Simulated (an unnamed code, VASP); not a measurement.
One calculation of GaSb, two programs

```
CELL_PARAMETERS angstrom
0.00000 3.06860 3.06860
3.06860 0.00000 3.06860
3.06860 3.06860 0.00000
ATOMIC_POSITIONS crystal
Ga 0.00000 0.00000 0.00000
Sb 0.25000 0.25000 0.25000
```

Alike in both runs: task relaxation of cell and atoms; functional LDA; k mesh 10 × 10 × 10; occupations gaussian, width 0.1 eV; no spin polarisation.

|  | VASP | unnamed code |
| --- | --- | --- |
| version | VASP 6.6.1 | unnamed code |
| potentials or method | VASP PAW LDA potentials, release 64 (Ga_d, Sb), cutoff 600 eV | scalar-relativistic, plane waves, PAW |
| valence electrons in the cell | 18 | 28 |

VASP gave:

| Property | Result |
| --- | --- |
| gap on the k mesh at the Fermi level, each at its own relaxed structure (eV) | 0.09 |
| relaxed volume (Å³/atom) | 27.76 |
| relaxed cell length with the largest relative difference (Å) | 4.282 |

Q: Which values does the unnamed code return?

A: gap on the k mesh at the Fermi level, each at its own relaxed structure (eV): 0.07; relaxed volume (Å³/atom): 27.67; relaxed cell length with the largest relative difference (Å): 4.277.

LDA's correlation is that of Perdew and Zunger in VASP and of Perdew and Wang (1992) in the unnamed code. VASP's potentials hold 18 valence electrons a cell and the unnamed code's 28, so a difference there can come from the potentials and not from the codes.

Neither program's run includes spin-orbit coupling.

Time and hardware:

|  | VASP | unnamed code |
| --- | --- | --- |
| wall time | not given | 11 s |
| run on | 1 core | 4 threads |
| processor | AMD EPYC 9R45 (Zen 5) | Intel Xeon Platinum 8259CL (Skylake/Cascade Lake) |
| launch command | `mpirun -np 1 vasp_std > vasp.out` | `dft run input.yaml --threads 4 --pin off --max-ram 10240MiB --backend cpu --events-out ev --progress --plain --runs-dir out` |

Each time is that of a single run on a host shared with other jobs, which can slow it. The unnamed code's time covers its whole relaxation, of 5 steps. The unnamed code was a development build. These times show the scale of the cost.
